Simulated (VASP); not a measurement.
Here is a VASP 6.6.1 calculation.

INCAR

```
SYSTEM = BN
PREC     = Accurate       ! precision mode
ENCUT    = 600            ! plane-wave cutoff, eV
EDIFF    = 1E-8           ! SCF threshold, eV
ISMEAR   = 0              ! smearing method
SIGMA    = 0.01           ! smearing width, eV
LREAL    = .False.        ! projectors in reciprocal space
LASPH    = .True.         ! aspherical terms in the spheres
NELM     = 120            ! most SCF steps
ALGO     = Normal         ! electronic algorithm
ISIF     = 2              ! what is computed and relaxed
LWAVE    = .False.        ! write WAVECAR
LCHARG   = .False.        ! write CHGCAR
GGA      = CA             ! functional
NBANDS   = 11             ! bands
IBRION   = 8              ! ionic algorithm
NSW      = 1              ! ionic steps
LEPSILON = .True.         ! dielectric tensor by DFPT
GGA_COMPAT= .False.
```

KPOINTS

```
regular mesh
0
Gamma
  8 8 8
  0 0 0
```

POSCAR

```
BN
1.0
    0.0000000000      3.2784130323      2.1527777060
    1.2448150612      0.0000000000      2.1527777060
    1.2448150612      3.2784130323      0.0000000000
B N
1 1
Direct
    0.0001262734      0.0001262734      0.9998737266
    0.6665737166      0.6665737166      0.3334262834
```

Potentials or basis: VASP PAW LDA potentials, release 64 (B, N).

The run is started by

```bash
$ cat potpaw_LDA.64/B/POTCAR potpaw_LDA.64/N/POTCAR > POTCAR
$ mpirun -np 1 vasp_std > vasp.out
```

Problem. Predict the electronic dielectric tensor (diagonal).

Solution. 4.91, 2.74, 4.94.

Problem. Estimate the Born charges (mean of the diagonal).

Solution. B +2.04; N -2.04 e.

Problem. Predict the highest phonon frequency at Γ, LO-TO splitting left out.

Solution. 1387 cm⁻¹.

Phonon frequencies in cm⁻¹ (negative: imaginary):
```csv
q point,frequencies
"(0.000, 0.000, 0.000)",0 0 0 763 1386 1387
```

Caveat: the k points lie up to 0.38 Å⁻¹ apart.

The LDA phonon run behind this took 4.6 min (wall time) on one MPI rank of Intel Xeon Platinum 8375C (Ice Lake). The host was shared, so the time is rough.
